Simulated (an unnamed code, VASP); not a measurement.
**Rh: VASP beside the unnamed code**

The input INCAR:

```
ALGO     = Normal         # electronic algorithm
EDIFF    = 1E-6           # SCF threshold, eV
EDIFFG   = -0.005         # ionic threshold
ENCUT    = 600            # plane-wave cutoff, eV
GGA      = PE             # functional
IBRION   = 2              # ionic algorithm
ISIF     = 3              # what is computed and relaxed
ISMEAR   = -1             # smearing method
LASPH    = T              # aspherical terms in the spheres
LCHARG   = F              # write CHGCAR
LREAL    = F              # projectors in reciprocal space
LWAVE    = F              # write WAVECAR
NELM     = 60             # most SCF steps
NSW      = 60             # ionic steps
PREC     = Accurate       # precision mode
SIGMA    = 0.08           # smearing width, eV
```

Contents of KPOINTS:

```
k-points
0
Gamma
  18 18 18
```

File POSCAR:

```
Rh
1.0
   -2.3606972164      2.3606972164      1.2983834690
    2.3606972164     -2.3606972164      1.2983834690
    2.3606972164      2.3606972164     -1.2983834690
Rh
2
Direct
   -0.3750000000     -0.1250000000     -0.2500000000
    0.3750000000      0.1250000000      0.2500000000
```

Input for the unnamed code:

```yaml
crystal:
  lattice:
    - [-2.3606972164, 2.3606972164, 1.298383469]
    - [2.3606972164, -2.3606972164, 1.298383469]
    - [2.3606972164, 2.3606972164, -1.298383469]
  atoms:
    - { symbol: Rh, position: [-0.375, -0.125, -0.25] }
    - { symbol: Rh, position: [0.375, 0.125, 0.25] }
kpoints:
  mp_grid: { grid: [18, 18, 18] }
scf:
  occupations: { method: fermi_dirac, width: 0.08 }
hamiltonian:
  xc: pbe
  pseudopotentials: { kind: paw }
output:
  forces: true
  stress: true
relax:
  f_tol: 0.005
  max_steps: 40
  cell: {}
```

Alike in both runs: task relaxation of cell and atoms; functional PBE; k mesh 18 × 18 × 18; occupations fermi-dirac, width 0.08 eV; no spin polarisation.

|  | VASP | unnamed code |
| --- | --- | --- |
| version | VASP 6.6.1 | unnamed code |
| potentials or method | VASP PAW PBE potentials, release 64 (Rh_pv) | PAW with the unnamed code's default frozen-core files, scalar-relativistic |
| plane-wave cutoff (eV) | 600 | 420 |
| valence electrons in the cell | 30 | 34 |

|  | VASP | unnamed code | unnamed code less VASP |
| --- | --- | --- | --- |
| relaxed volume (Å³/atom) | 15.61 | 15.62 | +0.004 |
| relaxed length of the cell vector where the two differ most in proportion (Å) | 3.650 | 3.650 | 0.0000 |

VASP's potentials hold 30 valence electrons a cell and the unnamed code's 34, so a difference there can come from the potentials and not from the codes.

Time and hardware:

|  | VASP | unnamed code |
| --- | --- | --- |
| wall time | not given | 114 s |
| run on | 1 core | 1 thread |
| processor | Intel Xeon 8259CL | Arm Neoverse V1 |
| launch command | `mpirun -np 1 vasp_std > vasp.out` | `dft run input.yaml --threads 1 --pin off --max-ram 2048MiB --backend cpu --events-out ev --progress --plain --runs-dir out` |

Each time is that of a single run on a shared host, so it is rough. The unnamed code's time covers its whole relaxation, of 8 steps. The unnamed code was a development build.
